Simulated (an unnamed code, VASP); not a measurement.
Two plane-wave programs on ZnS

File INCAR:

```
SYSTEM = ZnS
PREC = Accurate
ENCUT = 520
EDIFF = 1E-6
ISMEAR = 0
SIGMA = 0.05
LREAL = .FALSE.
LASPH = .TRUE.
NELM = 80
ALGO = Normal
ISIF = 2
LWAVE = .FALSE.
LCHARG = .FALSE.
GGA = PE
NBANDS = 26
```

The input KPOINTS:

```
regular mesh
0
G
  12 12 6
  0 0 0
```

Contents of POSCAR:

```
ZnS
1.0
    3.8109987816      0.0000000000      0.0000000000
   -1.9054993908      3.3004217586      0.0000000000
    0.0000000000      0.0000000000      6.2340000000
Zn S
2 2
Direct
    0.3333333333      0.6666666667      0.0000000000
    0.6666666667      0.3333333333      0.5000000000
    0.2773381804      0.7121154035      0.3850000000
    0.6666666667      0.3333333333      0.8850000000
```

Input for the unnamed code:

```yaml
crystal:
  lattice:
    - [3.8109987816, 0.0, 0.0]
    - [-1.9054993908, 3.3004217586, 0.0]
    - [0.0, 0.0, 6.234]
  atoms:
    - { symbol: Zn, position: [0.3333333333, 0.6666666667, 0.0] }
    - { symbol: Zn, position: [0.6666666667, 0.3333333333, 0.5] }
    - { symbol: S, position: [0.2773381804, 0.7121154035, 0.385] }
    - { symbol: S, position: [0.6666666667, 0.3333333333, 0.885] }
basis:
  ecutwfc: 420
kpoints:
  mp_grid: { grid: [12, 12, 6] }
hamiltonian:
  xc: pbe
scf:
  occupations: { method: gaussian, width: 0.05 }
output:
  forces: true
  stress: true
  eigenvalues: true
```

Alike in both runs: task single point; functional PBE; k mesh 12 × 12 × 6; occupations gaussian, width 0.05 eV; no spin polarisation.

```csv
,VASP,unnamed code
version,VASP 6.6.1,unnamed code
potentials or method,"VASP PAW PBE potentials, release 64 (Zn, S)","scalar-relativistic, plane waves, PAW"
plane-wave cutoff (eV),520,420
valence electrons in the cell,36,36
```

|  | VASP | unnamed code | unnamed code less VASP |
| --- | --- | --- | --- |
| gap on the k mesh at the Fermi level (eV) | 2.20 | 2.19 | -0.007 |
| least direct gap on the mesh (eV) | 2.20 | 2.19 | -0.007 |
| pressure (GPa) | 4.1 | 4.0 | -0.18 |
| traceless stress, the component that is largest in VASP (GPa) | 3.91 | 3.86 | -0.047 |
| rms of the force components (eV/Å) | 0.690 | 0.684 | -0.0058 |

Atom by atom the forces differ by 0.006 eV/Å (rms over components).

Cost of the runs:

- unnamed code: 53 s of wall time on 1 thread of an Arm Neoverse V2, started by `dft run input.yaml --threads 1 --pin off --max-ram 2560MiB --backend cpu --events-out ev --progress --plain --runs-dir out`.

Each run was timed once on a shared host, so it is rough. A run may also have computed things that aren't shown. The unnamed code was a development build. These times show the scale of the cost.
